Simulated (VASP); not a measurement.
# YbHf3BeP2 (P1) in VASP: single point with r2SCAN

Aim: the single point of YbHf3BeP2 with r2SCAN.

Everything below comes from runs of VASP 6.6.1. Logs are shortened: lines on timing, memory, paths and dates and some standing lists are left out, and cuts for length are marked.

## (1) The cell of the first run

The typed cell holds 7 atoms: a = 4.689 Å, b = 4.838 Å, c = 7.643 Å, α = 108.74°, β = 87.79°, γ = 122.94°.

## (2) Single point, r2SCAN

POSCAR reads:

```
YbHf3BeP2
1.0
    4.6862250000     -0.1649760000      0.0341180000
   -2.4859860000      4.1500450000     -0.0267620000
    0.1463980000     -2.7284990000      7.1377510000
P Hf Yb Be
2 3 1 1
Direct
    0.1031480000      0.1719090000      0.2427260000
    0.9235630000      0.8445740000      0.7575950000
    0.3831140000      0.7521250000      0.1303350000
    0.6336010000      0.2593610000      0.8724370000
    0.1828690000      0.3995830000      0.6158840000
    0.8091960000      0.6148110000      0.3734060000
    0.0106890000      0.0084570000      0.9980770000
```

INCAR.step1 reads:

```
ALGO = Normal
EDIFF = 1E-4
ENCUT = 520
GGA = PE
ISMEAR = 0
LASPH = True
LCHARG = False
LREAL = False
LWAVE = True
NBANDS = 42
NELM = 100
PREC = Accurate
SIGMA = 0.0705
```

INCAR.step2 reads:

```
ALGO = Normal
EDIFF = 1E-6
ENCUT = 520
ISIF = 2
ISMEAR = 0
ISTART = 1
LASPH = True
LCHARG = False
LMIXTAU = True
LREAL = False
LWAVE = False
METAGGA = R2SCAN
NBANDS = 42
NELM = 100
PREC = Accurate
SIGMA = 0.0705
```

KPOINTS reads:

```
Automatic mesh
0
Gamma
  5 5 3
  0.5 0 0
```

Potentials or basis: VASP PAW PBE potentials, release 64 (P, Hf_pv, Yb, Be).

Launch:

```bash
$ cat potpaw_PBE.64/P/POTCAR potpaw_PBE.64/Hf_pv/POTCAR potpaw_PBE.64/Yb/POTCAR potpaw_PBE.64/Be/POTCAR > POTCAR
$ cp INCAR.step1 INCAR
$ mpirun -np 1 vasp_std > vasp.out
$ cp INCAR.step2 INCAR
$ mpirun -np 1 vasp_std > vasp.out
```

OUTCAR:

```text
EDIFF = 1E-6
   ENCUT = 520
   ISIF = 2
   ISMEAR = 0
   ISTART = 1
   LASPH = True
   LREAL = False
   METAGGA = R2SCAN
   NELM = 100
   PREC = Accurate

 ion  position               nearest neighbor table
   1  0.103  0.172  0.243-   7 1.75   5 2.67   6 2.78   6 2.78   3 2.79   3 2.81   3 2.88   6 3.04

   2  0.924  0.845  0.758-   7 1.72   6 2.74   4 2.78   4 2.82   5 2.84   4 2.90   5 2.92   5 2.92

   3  0.383  0.752  0.130-   1 2.79   7 2.80   1 2.81   7 2.83   1 2.88   7 2.98   6 3.10   4 3.21
                             6 3.23   4 3.29   4 3.33   6 3.33   5 3.67
   4  0.634  0.259  0.872-   7 2.76   2 2.78   2 2.82   7 2.85   2 2.90   7 2.96   5 3.08   3 3.21
                             3 3.29   3 3.33   5 3.34   5 3.39   6 3.57
   5  0.183  0.400  0.616-   1 2.67   2 2.84   2 2.92   2 2.92   6 3.07   4 3.08   6 3.26   6 3.33
                             4 3.34   4 3.39   3 3.67
   6  0.809  0.615  0.373-   2 2.74   1 2.78   1 2.78   1 3.04   5 3.07   3 3.10   3 3.23   5 3.26
                             5 3.33   3 3.33   4 3.57
   7  0.011  0.008  0.998-   2 1.72   1 1.75   4 2.76   3 2.80   3 2.83   4 2.85   4 2.96   3 2.98

  LATTYP: Found a triclinic cell.
 ALAT       =    10.2232608735
 B/A-ratio  =     1.1706374521
 C/A-ratio  =     1.5405254623
 COS(alpha) =     0.0025650701
 COS(beta)  =     0.6492252089
 COS(gamma) =     0.7589889648

  Lattice vectors:

 A1 = (   4.8255740000,  -5.5715910000,  -7.0842270000)
 A2 = (  -2.0608900000,  -9.3916840000,  -7.1257010000)
 A3 = (  13.9122770000,   2.2335710000,  -7.0353970000)

Analysis of symmetry for initial positions (statically):
=====================================================================
 Subroutine PRICEL returns:
 Original cell was already a primitive cell.

 Routine SETGRP: Setting up the symmetry group for a
 triclinic supercell.

 Subroutine GETGRP returns: Found  1 space group operations
 (whereof  1 operations were pure point group operations)
 out of a pool of  2 trial point group operations.

The static configuration has the point symmetry C_1 .

Analysis of symmetry for dynamics (positions and initial velocities):
=====================================================================
 Subroutine PRICEL returns:
 Original cell was already a primitive cell.

 Routine SETGRP: Setting up the symmetry group for a
 triclinic supercell.

 Subroutine GETGRP returns: Found  1 space group operations
 (whereof  1 operations were pure point group operations)
 out of a pool of  2 trial point group operations.

The dynamic configuration has the point symmetry C_1 .

 Subroutine INISYM returns: Found  1 space group operations
 (whereof  1 operations are pure point group operations),
 and found     1 'primitive' translations

----------------------------------------------------------------------------------------

                                     Primitive cell

  volume of cell :     135.7571

  direct lattice vectors                    reciprocal lattice vectors
     4.686225000 -0.164976000  0.034118000     0.217660634  0.130677779  0.045488994
    -2.485986000  4.150045000 -0.026762000     0.007988289  0.246352656  0.094007693
     0.146398000 -2.728499000  7.137751000    -0.001010453  0.000299033  0.140235186

  length of vectors
     4.689252165  4.837738738  7.642880904     0.257918751  0.263800854  0.140239145

  position of ions in fractional coordinates (direct lattice)
     0.103148000  0.171909000  0.242726000
     0.923563000  0.844574000  0.757595000
     0.383114000  0.752125000  0.130335000
     0.633601000  0.259361000  0.872437000
     0.182869000  0.399583000  0.615884000
     0.809196000  0.614811000  0.373406000
     0.010689000  0.008457000  0.998077000

  ion indices of the primitive-cell ions
   primitive index   ion index
                 1           1
                 2           2
                 3           3
                 4           4
                 5           5
                 6           6
                 7           7

----------------------------------------------------------------------------------------

 KPOINTS: Automatic mesh

Automatic generation of k-mesh.
 Grid dimensions read from file:
 generate k-points for:    5    5    3

 Generating k-lattice:

  Cartesian coordinates                     Fractional coordinates (reciprocal lattice)
     0.043532127  0.026135556  0.009097799     0.200000000 -0.000000000  0.000000000
     0.001597658  0.049270531  0.018801539    -0.000000000  0.200000000 -0.000000000
    -0.000336818  0.000099678  0.046745062    -0.000000000  0.000000000  0.333333333

  Length of vectors
     0.051583750  0.052760171  0.046746382

  Shift w.r.t. Gamma in fractional coordinates (k-lattice)
     0.500000000  0.000000000  0.000000000

 Subroutine IBZKPT returns following result:
 ===========================================

 Found     38 irreducible k-points:

 Following reciprocal coordinates:
            Coordinates               Weight
  0.100000  0.000000  0.000000      2.000000
  0.300000 -0.000000  0.000000      2.000000
  0.500000  0.000000  0.000000      1.000000
  0.100000  0.200000 -0.000000      2.000000
  0.300000  0.200000 -0.000000      2.000000
  0.500000  0.200000  0.000000      2.000000
[... 16 lines left out ...]
 -0.100000  0.200000  0.333333      2.000000
  0.100000  0.400000  0.333333      2.000000
 [... further k-points ...]
   k-points           NKPTS =     38   k-points in BZ     NKDIM =     38   number of bands    NBANDS=     42
   number of dos      NEDOS =    301   number of ions     NIONS =      7
   total plane-waves  NPLWV =  77760
   dimension x,y,z NGX =    36 NGY =   36 NGZ =   60
   dimension x,y,z NGXF=    72 NGYF=   72 NGZF=  120
   ions per type =               2   3   1   1
   NGX,Y,Z   is equivalent  to a cutoff of  12.76, 12.37, 13.05 a.u.
   NGXF,Y,Z  is equivalent  to a cutoff of  25.53, 24.74, 26.10 a.u.
 SYSTEM =  unknown system
   PREC   = accura    normal or accurate (medium, high low for compatibility)
   ISTART =      1    job   : 0-new  1-cont  2-samecut
   ICHARG =      0    charge: 1-file 2-atom 10-const
   ISPIN  =      1    spin polarized calculation?
   LNONCOLLINEAR =      F non collinear calculations
   LSORBIT =      F    spin-orbit coupling
   LASPH  =      T    aspherical Exc in radial PAW
   ENCUT  =  520.0 eV  38.22 Ry    6.18 a.u.   8.72  8.99 14.21*2*pi/ulx,y,z
   NELM   =    100;   NELMIN=  2; NELMDL=  0     # of ELM steps
   EDIFF  = 0.1E-05   stopping-criterion for ELM
   LREAL  =      F    real-space projection
   EDIFFG = 0.1E-04   stopping-criterion for IOM
   NSW    =      0    number of steps for IOM
   IBRION =     -1    ionic relax: 0-MD 1-quasi-New 2-CG
   NFREE  =      0    steps in history (QN), initial steepest desc. (CG)
   ISIF   =      2    stress and relaxation
   ISYM   =      2    0-nonsym 1-usesym 2-fastsym
   POTIM  = 0.5000    time-step for ionic-motion
   TEBEG  =    0.0;   TEEND  =   0.0 temperature during run
   PSTRESS=    0.0 pullay stress
   NELECT =      66.0000    total number of electrons
   NUPDOWN=      -1.0000    fix difference up-down
   EMIN   =  10.00;   EMAX   =-10.00  energy-range for DOS
   EFERMI =   0.00;   METHOD = LEGACY
   ISMEAR =     0;   SIGMA  =   0.07  broadening in eV -4-tet -1-fermi 0-gaus
   EFERMI_NEDOS =   21; number of points for ismear=-14 and -15
   IALGO  =     38    algorithm
   IMIX   =      4    mixing-type and parameters
     AMIX     =   0.40;   BMIX     =  1.00
     AMIX_MAG =   1.60;   BMIX_MAG =  1.00
  volume/ion in A,a.u.               =      19.39       130.88
  Fermi-wavevector in a.u.,A,eV,Ry     =   1.287267  2.432582 22.545623  1.657057
  Thomas-Fermi vector in A             =   2.419292
   LORBIT       =      0    0 simple, 1 ext, 2 COOP (PROOUT), +10 PAW based schemes
   METAGGA = R2SCAN    functional components
   LHFCALC =     F    Hartree Fock is set to
   AEXX    =    0.0000 exact exchange contribution
   IVDW    =     0    specifies the selected vdW correction
   LEPSILON=     F    determine dielectric tensor
   LRPA    =     F    only Hartree local field effects (RPA)
 non-spin polarized calculation
 Gauss-broadening in eV      SIGMA  =   0.07
  energy-cutoff  :      520.00
  volume of cell :      135.76
 maximum number of plane-waves:      3674
   NGX = 17   NGY = 17   NGZ = 29

 number of electron      66.0000004 magnetization

 Free energy of the ion-electron system (eV)
  ---------------------------------------------------
  ext. energy  EPLUGINS =         0.00000000
  ---------------------------------------------------
  free energy    TOTEN  =      -192.83861423 eV

  energy without entropy =     -192.81727980  energy(sigma->0) =     -192.82794702

 E-fermi :   5.4052     XC(G=0): -11.6573

 val. band max:        5.3986069715   @ k =   0.1000   0.4000   0.3333
 cond. band min:       5.4075810175   @ k =   0.3000  -0.0000   0.0000
 fundamental gap:      0.0089740461
 Fermi energy:         5.4051910681

 k-point     1 :       0.1000    0.0000    0.0000
  band No.  band energies     occupation
      1     -47.7790      2.00000
      2     -27.1435      2.00000
      3     -27.1242      2.00000
      4     -27.0689      2.00000
      5     -27.0098      2.00000
      6     -26.9925      2.00000
[... 34 lines left out ...]
     41       8.7551      0.00000
     42       8.9044      0.00000

 k-point     2 :       0.3000   -0.0000    0.0000
  band No.  band energies     occupation
      1     -47.7787      2.00000
      2     -27.1558      2.00000
      3     -27.1339      2.00000
      4     -27.0927      2.00000
      5     -27.0208      2.00000
      6     -27.0041      2.00000
[... 34 lines left out ...]
     41       8.0620      0.00000
     42       8.3084      0.00000

 k-point     3 :       0.5000    0.0000    0.0000
  band No.  band energies     occupation
      1     -47.7785      2.00000
      2     -27.1636      2.00000
      3     -27.1400      2.00000
      4     -27.1038      2.00000
      5     -27.0276      2.00000
      6     -27.0128      2.00000
[... 34 lines left out ...]
     41       7.8243      0.00000
     42       8.5072      0.00000

 k-point     4 :       0.1000    0.2000   -0.0000
  band No.  band energies     occupation
      1     -47.7788      2.00000
      2     -27.1560      2.00000
      3     -27.1302      2.00000
      4     -27.0843      2.00000
      5     -27.0133      2.00000
      6     -27.0015      2.00000
[... 844 lines left out ...]
     41       7.9330      0.00000
     42       8.4068      0.00000

 k-point    23 :      -0.1000    0.2000    0.3333
  band No.  band energies     occupation
      1     -47.7789      2.00000
      2     -27.1471      2.00000
      3     -27.1276      2.00000
      4     -27.0672      2.00000
      5     -27.0114      2.00000
      6     -26.9940      2.00000
[... 34 lines left out ...]
     41       8.1275      0.00000
     42       8.4811      0.00000

 k-point    24 :       0.1000    0.4000    0.3333
  band No.  band energies     occupation
      1     -47.7786      2.00000
      2     -27.1657      2.00000
      3     -27.1374      2.00000
      4     -27.0954      2.00000
      5     -27.0190      2.00000
      6     -27.0098      2.00000
[... 34 lines left out ...]
     41       7.7518      0.00000
     42       8.4153      0.00000

 [... further k-points ...]

------------------------ aborting loop because EDIFF is reached ----------------------------------------

  FORCE on cell =-STRESS in cart. coord.  units (eV):
  Direction    XX          YY          ZZ          XY          YZ          ZX
  --------------------------------------------------------------------------------------
  -------------------------------------------------------------------------------------
  Total       -6.6325458     -6.8596396     16.8571601     -1.3583881      0.0871065     -0.5395947
  in kB      -78.2759629    -80.9560775    198.9447893    -16.0314207      1.0280133     -6.3681878
  external PRESSURE =      13.2375830 kB  Pullay stress =       0.0000000 kB

 VOLUME and BASIS-vectors are now :
 -----------------------------------------------------------------------------
  energy-cutoff  :      520.00
  volume of cell :      135.76
      direct lattice vectors                 reciprocal lattice vectors
     4.686225000 -0.164976000  0.034118000     0.217660634  0.130677779  0.045488994
    -2.485986000  4.150045000 -0.026762000     0.007988289  0.246352656  0.094007693
     0.146398000 -2.728499000  7.137751000    -0.001010453  0.000299033  0.140235186

 POSITION                                       TOTAL-FORCE (eV/Angst)
 -----------------------------------------------------------------------------------
      0.09155      0.03414      1.73144        -0.165671      0.177072      5.918757
      2.33934      1.28556      5.41643        -0.232892     -0.177538     -7.155322
     -0.05533      2.70253      0.92324         0.231518      0.296357     -0.259198
      2.45215     -1.40861      6.24191        -0.178548     -0.146013     -1.052066
     -0.04623     -0.05232      4.39157         0.298054      0.663924      1.398347
      2.31833      1.39916      2.67643         0.202478     -0.773869     -0.075492
      0.17518     -2.68992      7.12416        -0.154938     -0.039934      1.224974
 -----------------------------------------------------------------------------------
    total drift:                               -0.039721      0.022790     -0.012648

  FREE ENERGIE OF THE ION-ELECTRON SYSTEM (eV)
  ---------------------------------------------------
  free  energy   TOTEN  =      -192.8386142326 eV

  energy  without entropy=     -192.8172798013  energy(sigma->0) =     -192.82794702
```

Run time: 24 min. Hardware: 1 thread of Intel Xeon 6975P-C (Granite Rapids), shared host; peak memory 0.46 GiB.

What came out:

- Free energy: -192.8386 eV
- Pressure: 1.3 GPa
- Largest force: 7.161 eV/Å
- Band gap on the k mesh: zero (bands 33 and 34 overlap by 0.30 eV)

Forces on the atoms (eV/Å):
```
P   -0.166  0.177  5.919
P   -0.233 -0.178 -7.155
Hf   0.232  0.296 -0.259
Hf  -0.179 -0.146 -1.052
Hf   0.298  0.664  1.398
Yb   0.202 -0.774 -0.075
Be  -0.155 -0.040  1.225
```

Caveat: the stress differs along the axes, from -8 to 20 GPa; the PAW data sets were made with another functional, which shifts forces and pressure a little; spin-orbit coupling is left out, which moves the levels of the heavy elements. Spin polarisation is off, so any magnetic state and its effect on volume and gap are missing.
